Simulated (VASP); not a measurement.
# Ge (I4_1/amd) in VASP: a series of runs

Ge is run at these levels: PBE; tasks: single point.

All numbers are computed with VASP 6.6.1; they aren't measurements. Logs are shortened: lines on timing, memory, paths and dates and some standing lists are left out, and cuts for length are marked.

## Step 1: The cell of the first run

Symmetry: I4_1/amd, No. 141, tetragonal system. Conventional cell: a = 3.956 Å, b = 3.956 Å, c = 2.144 Å, α = 90.00°, β = 90.00°, γ = 90.00°. Within 2.7 Å of Ge (site symmetry -4m2) lie 10 Ge at 2.05 to 2.55 Å.

## Step 2: Single point, PBE

Contents of INCAR:

```
SYSTEM = Ge
  ALGO = Normal
  EDIFF = 1E-6
  ENCUT = 520
  GGA = PE
  ISIF = 2
  ISMEAR = -1
  LASPH = .TRUE.
  LCHARG = .FALSE.
  LREAL = .FALSE.
  LWAVE = .FALSE.
  NBANDS = 21
  NELM = 60
  PREC = Accurate
  SIGMA = 0.1
```

Contents of KPOINTS:

```
k-points
0
G
  20 20 20
  0 0 0
```

Contents of POSCAR:

```
Ge
1.0
   -1.9779455607      1.9779455607      1.0719504576
    1.9779455607     -1.9779455607      1.0719504576
    1.9779455607      1.9779455607     -1.0719504576
Ge
2
Direct
   -0.3750000000     -0.1250000000     -0.2500000000
    0.3750000000      0.1250000000      0.2500000000
```

Potentials or basis: VASP PAW PBE potentials, release 64 (Ge_d).

Command:

```console
$ cat potpaw_PBE.64/Ge_d/POTCAR > POTCAR
$ mpirun -np 1 vasp_std > vasp.out
```

OUTCAR:

```text
SYSTEM = Ge
   EDIFF = 1E-6
   ENCUT = 520
   GGA = PE
   ISIF = 2
   ISMEAR = -1
   LASPH = .TRUE.
   LREAL = .FALSE.
   NELM = 60
   PREC = Accurate

 ion  position               nearest neighbor table
   1  0.625  0.875  0.750-   2 2.05   2 2.05   2 2.05   2 2.05   2 2.55   2 2.55   2 2.55   2 2.55

   2  0.375  0.125  0.250-   1 2.05   1 2.05   1 2.05   1 2.05   1 2.55   1 2.55   1 2.55   1 2.55

  LATTYP: Found a body centered tetragonal cell.
 ALAT       =     3.9558911214
 C/A-ratio  =     0.5419514464

  Lattice vectors:

 A1 = (  -1.9779455607,   1.9779455607,   1.0719504576)
 A2 = (   1.9779455607,  -1.9779455607,   1.0719504576)
 A3 = (   1.9779455607,   1.9779455607,  -1.0719504576)

Analysis of symmetry for initial positions (statically):
=====================================================================
 Subroutine PRICEL returns:
 Original cell was already a primitive cell.

 Routine SETGRP: Setting up the symmetry group for a
 body centered tetragonal supercell.

 Subroutine GETGRP returns: Found 16 space group operations
 (whereof  4 operations were pure point group operations)
 out of a pool of 16 trial point group operations.

The static configuration has the point symmetry C_2h.
 The point group associated with its full space group is D_4h.

Analysis of symmetry for dynamics (positions and initial velocities):
=====================================================================
 Subroutine PRICEL returns:
 Original cell was already a primitive cell.

 Routine SETGRP: Setting up the symmetry group for a
 body centered tetragonal supercell.

 Subroutine GETGRP returns: Found 16 space group operations
 (whereof  4 operations were pure point group operations)
 out of a pool of 16 trial point group operations.

The dynamic configuration has the point symmetry C_2h.
 The point group associated with its full space group is D_4h.

 Subroutine INISYM returns: Found 16 space group operations
 (whereof  4 operations are pure point group operations),
 and found     1 'primitive' translations

----------------------------------------------------------------------------------------

                                     Primitive cell

  volume of cell :      16.7750

  direct lattice vectors                    reciprocal lattice vectors
    -1.977945561  1.977945561  1.071950458     0.000000000  0.252787544  0.466439467
     1.977945561 -1.977945561  1.071950458     0.252787544  0.000000000  0.466439467
[... 83 lines left out ...]
   ENCUT  =  520.0 eV  38.22 Ry    6.18 a.u.   5.57  5.57  5.57*2*pi/ulx,y,z
   NELM   =     60;   NELMIN=  2; NELMDL= -5     # of ELM steps
   EDIFF  = 0.1E-05   stopping-criterion for ELM
   LREAL  =      F    real-space projection
   EDIFFG = 0.1E-04   stopping-criterion for IOM
   NSW    =      0    number of steps for IOM
   IBRION =     -1    ionic relax: 0-MD 1-quasi-New 2-CG
   NFREE  =      0    steps in history (QN), initial steepest desc. (CG)
   ISIF   =      2    stress and relaxation
   ISYM   =      2    0-nonsym 1-usesym 2-fastsym
   POTIM  = 0.5000    time-step for ionic-motion
   TEBEG  =    0.0;   TEEND  =   0.0 temperature during run
   PSTRESS=    0.0 pullay stress
   NELECT =      28.0000    total number of electrons
   NUPDOWN=      -1.0000    fix difference up-down
   EMIN   =  10.00;   EMAX   =-10.00  energy-range for DOS
   EFERMI =   0.00;   METHOD = LEGACY
   ISMEAR =    -1;   SIGMA  =   0.10  broadening in eV -4-tet -1-fermi 0-gaus
   EFERMI_NEDOS =   21; number of points for ismear=-14 and -15
   IALGO  =     38    algorithm
   IMIX   =      4    mixing-type and parameters
     AMIX     =   0.40;   BMIX     =  1.00
     AMIX_MAG =   1.60;   BMIX_MAG =  1.00
  volume/ion in A,a.u.               =       8.39        56.60
  Fermi-wavevector in a.u.,A,eV,Ry     =   1.941957  3.669768 51.310275  3.771199
  Thomas-Fermi vector in A             =   2.971486
   LORBIT       =      0    0 simple, 1 ext, 2 COOP (PROOUT), +10 PAW based schemes
   GGA     = PE    functional components
   LHFCALC =     F    Hartree Fock is set to
   AEXX    =    0.0000 exact exchange contribution
   IVDW    =     0    specifies the selected vdW correction
   LEPSILON=     F    determine dielectric tensor
   LRPA    =     F    only Hartree local field effects (RPA)
 non-spin polarized calculation
  energy-cutoff  :      520.00
  volume of cell :       16.78
 maximum number of plane-waves:       468
   NGX = 11   NGY = 11   NGZ = 11

 number of electron      28.0000007 magnetization

 Free energy of the ion-electron system (eV)
  ---------------------------------------------------
  ext. energy  EPLUGINS =         0.00000000
  ---------------------------------------------------
  free energy    TOTEN  =         3.75186982 eV

  energy without entropy =        3.76546751  energy(sigma->0) =        3.75866867

 E-fermi :  20.1731     XC(G=0): -16.0295

 val. band max:       20.1644049231   @ k =   0.5000   0.5000   0.0000
 cond. band min:      20.1866665935   @ k =   0.4500   0.3000   0.1000
 fundamental gap:      0.0222616705
 Fermi energy:        20.1730829967

 k-point     1 :       0.0000    0.0000    0.0000
  band No.  band energies     occupation
      1      -7.9450      2.00000
      2      -7.7756      2.00000
      3      -7.5365      2.00000
      4      -7.5044      2.00000
      5      -6.5195      2.00000
      6      -6.5195      2.00000
[... 565 lines left out ...]
     20      32.1856      0.00000
     21      38.0077      0.00000

 [... further k-points ...]

------------------------ aborting loop because EDIFF is reached ----------------------------------------

  FORCE on cell =-STRESS in cart. coord.  units (eV):
  Direction    XX          YY          ZZ          XY          YZ          ZX
  --------------------------------------------------------------------------------------
  -------------------------------------------------------------------------------------
  Total       41.1665304     41.1665304     41.0882916      0.0000000     -0.0000000      0.0000000
  in kB     3931.8005044   3931.8005044   3924.3279450      0.0000000     -0.0000000      0.0000000
  external PRESSURE =    3929.3096512 kB  Pullay stress =       0.0000000 kB

 VOLUME and BASIS-vectors are now :
 -----------------------------------------------------------------------------
  energy-cutoff  :      520.00
  volume of cell :       16.78
      direct lattice vectors                 reciprocal lattice vectors
    -1.977945561  1.977945561  1.071950458     0.000000000  0.252787544  0.466439467
     1.977945561 -1.977945561  1.071950458     0.252787544  0.000000000  0.466439467
     1.977945561  1.977945561 -1.071950458     0.252787544  0.252787544  0.000000000

 POSITION                                       TOTAL-FORCE (eV/Angst)
 -----------------------------------------------------------------------------------
      1.97795      0.98897      0.80396        -0.000000      0.000000      0.000000
      0.00000      0.98897      0.26799         0.000000     -0.000000     -0.000000
 -----------------------------------------------------------------------------------
    total drift:                               -0.000000      0.000000      0.000000

  FREE ENERGIE OF THE ION-ELECTRON SYSTEM (eV)
  ---------------------------------------------------
  free  energy   TOTEN  =         3.7518698180 eV

  energy  without entropy=        3.7654675138  energy(sigma->0) =        3.75866867
```

OSZICAR:

```text
N       E                     dE             d eps       ncg     rms          rms(c)
DAV:   1     0.153715794501E+03    0.15372E+03   -0.12074E+04 34332   0.428E+03
DAV:   2     0.164682293291E+02   -0.13725E+03   -0.13198E+03 27240   0.527E+02
DAV:   3     0.337844928894E+01   -0.13090E+02   -0.12976E+02 29466   0.113E+02
DAV:   4     0.319447952746E+01   -0.18397E+00   -0.18380E+00 30474   0.152E+01
DAV:   5     0.319308506467E+01   -0.13945E-02   -0.13944E-02 30253   0.130E+00    0.818E+00
DAV:   6     0.351286764346E+01    0.31978E+00   -0.26842E-02 44032   0.207E+00    0.465E+00
DAV:   7     0.375186541927E+01    0.23900E+00   -0.97205E-02 41101   0.321E+00    0.508E-01
DAV:   8     0.375143298681E+01   -0.43243E-03   -0.26256E-03 36700   0.150E+00    0.240E-01
DAV:   9     0.375183961417E+01    0.40663E-03   -0.50090E-04 41248   0.547E-01    0.103E-02
DAV:  10     0.375186958647E+01    0.29972E-04   -0.42550E-05 45205   0.173E-01    0.353E-03
DAV:  11     0.375186981800E+01    0.23153E-06   -0.27661E-06 29129   0.198E-02
   1 F= 0.37518698E+01 E0= 0.37586687E+01  d E =-.135977E-01
```

stdout:

```text
POSCAR found type information on POSCAR Ge
 POSCAR found :  1 types and       2 ions
 scaLAPACK will be used
 LDA part: xc-table for (Slater+PW92), standard interpolation
 POSCAR, INCAR and KPOINTS ok, starting setup
 FFT: planning ... GRIDC
 FFT: planning ... GRID_SOFT
 FFT: planning ... GRID
 WAVECAR not read
 entering main loop
```

It took 4.6 min on 1 thread of Oxide Virtual Turin-like, shared host; peak memory 0.25 GiB.

What came out:

```
Free energy            : 3.7519 eV
Pressure               : 392.9 GPa
Band gap on the k mesh : zero (bands 14 and 15 overlap by 11.95 eV)
```

Stress tensor (GPa, compression positive):
```
393.18   0.00   0.00
  0.00 393.18   0.00
  0.00   0.00 392.43
```

Levels at points of the mesh, in eV from the Fermi level:
| k point | band 12 | band 13 | band 14 | band 15 | band 16 | band 17 |
| --- | --- | --- | --- | --- | --- | --- |
| (0.00, 0.00, 0.00) | -5.97 | -5.97 | -0.84 | 0.46 | 13.57 | 13.57 |
| (0.50, 0.00, 0.00) | -11.46 | -4.78 | -3.95 | -0.83 | 0.22 | 6.26 |
| (0.50, 0.50, 0.00) | -18.51 | -0.01 | -0.01 | 3.53 | 3.53 | 12.66 |
| (0.50, 0.50, 0.50) | -13.81 | -12.55 | -12.55 | 10.04 | 10.04 | 22.62 |

Caveat: the cell stands under pressure.

## Step 3: Single point, PBE

Contents of INCAR:

```
SYSTEM = Ge
PREC = Accurate ; ENCUT = 520
EDIFF = 1E-6 ; ISMEAR = -1
SIGMA = 0.1 ; LREAL = .False.
LASPH = .True. ; NELM = 100
ALGO = Normal ; ISIF = 2
LWAVE = .False. ; LCHARG = .False.
GGA = PE ; NBANDS = 21
```

Contents of KPOINTS:

```
regular mesh
0
Gamma
  20 20 20
  0 0 0
```

Contents of POSCAR:

```
Ge
1.0
   -1.9774116385      1.9774116385      1.0719197390
    1.9774116385     -1.9774116385      1.0719197390
    1.9774116385      1.9774116385     -1.0719197390
Ge
2
Direct
   -0.3750000000     -0.1250000000     -0.2500000000
    0.3750000000      0.1250000000      0.2500000000
```

Potentials or basis: VASP PAW PBE potentials, release 64 (Ge_d).

Command:

```console
$ cat potpaw_PBE.64/Ge_d/POTCAR > POTCAR
$ mpirun -np 1 vasp_std > vasp.out
```

It took 3.5 min on 1 thread of Oxide Virtual Turin-like, shared host; peak memory 0.25 GiB.

Results (log left out):

```yaml
Free_energy: 3.7753 eV
Pressure: 393.7 GPa
Band_gap_on_the_k_mesh: zero (bands 14 and 15 overlap by 11.96 eV)
```

Stress tensor (GPa, compression positive):
```
394.08   0.00   0.00
  0.00 394.08   0.00
  0.00   0.00 392.99
```

Levels at points of the mesh, in eV from the Fermi level:
```tsv
k point	band 12	band 13	band 14	band 15	band 16	band 17
(0.00, 0.00, 0.00)	-5.98	-5.98	-0.83	0.46	13.58	13.58
(0.50, 0.00, 0.00)	-11.47	-4.78	-3.96	-0.83	0.22	6.26
(0.50, 0.50, 0.00)	-18.52	-0.01	-0.01	3.53	3.53	12.65
(0.50, 0.50, 0.50)	-13.81	-12.55	-12.55	10.03	10.03	22.64
```

Caveat: the cell stands under pressure.

The gap in the log of VASP goes by the Fermi energy; the results here count the filled bands.